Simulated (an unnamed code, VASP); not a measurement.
**BaS in VASP and in the unnamed code**

File INCAR:

```
ALGO     = Normal         # electronic algorithm
EDIFF    = 1E-6           # SCF threshold, eV
ENCUT    = 500            # plane-wave cutoff, eV
GGA      = PE             # functional
GGA_COMPAT= False        
ISIF     = 2              # what is computed and relaxed
ISMEAR   = 0              # smearing method
LASPH    = True           # aspherical terms in the spheres
LCHARG   = False          # write CHGCAR
LREAL    = False          # projectors in reciprocal space
LWAVE    = False          # write WAVECAR
NBANDS   = 15             # bands
NELM     = 120            # most SCF steps
PREC     = Accurate       # precision mode
SIGMA    = 0.023          # smearing width, eV
```

KPOINTS

```
k-points
0
Gamma
  7 7 7
```

The input POSCAR:

```
BaS
1.0
    0.0000000000      3.1937500000      3.1937500000
    3.1937500000      0.0000000000      3.1937500000
    3.1937500000      3.1937500000      0.0000000000
Ba S
1 1
Direct
    0.0000000000      0.0000000000      0.0000000000
    0.5000000000      0.5000000000      0.5000000000
```

File input.yaml:

```yaml
crystal:
  lattice:
    - [0.0, 3.19375, 3.19375]
    - [3.19375, 0.0, 3.19375]
    - [3.19375, 3.19375, 0.0]
  atoms:
    - { symbol: Ba, position: [0.0, 0.0, 0.0] }
    - { symbol: S, position: [0.5, 0.5, 0.5] }
kpoints:
  mp_grid: { grid: [7, 7, 7] }
scf:
  occupations: { method: gaussian, width: 0.023 }
hamiltonian:
  xc: pbe
  pseudopotentials: { kind: all_electron, lapw: { basis_error: 0.001 } }
output:
  forces: true
  stress: true
  eigenvalues: true
```

Alike in both runs: task single point; functional PBE; k mesh 7 × 7 × 7; occupations gaussian, width 0.023 eV; no spin polarisation.

```csv
,VASP,unnamed code
version,VASP 6.6.1,unnamed code
potentials or method,"VASP PAW PBE potentials, release 64 (Ba_sv, S), cutoff 500 eV","all-electron LAPW, scalar-relativistic"
```

The unnamed code gave:

| Quantity | Value |
| --- | --- |
| gap on the k mesh at the Fermi level (eV) | 2.26 |
| least direct gap on the mesh (eV) | 2.38 |
| pressure (GPa) | 0.8 |

Problem. What did VASP give for the same quantities?

Solution. gap on the k mesh at the Fermi level (eV): 2.17; least direct gap on the mesh (eV): 2.31; pressure (GPa): 1.4.

The unnamed code ran all-electron here, and VASP with PAW potentials.

Neither program's run includes spin-orbit coupling.

Run times:

- unnamed code: 3.6 s of wall time on 1 thread of an Arm Neoverse V2, started by `dft run input.yaml --threads 1 --pin off --max-ram 3072MiB --backend cpu --events-out ev --progress --plain --runs-dir out`.

Each time is that of a single run on a shared host, so it is rough. A time includes anything else that the run computed. The unnamed code was a development build. These times show the scale of the cost.
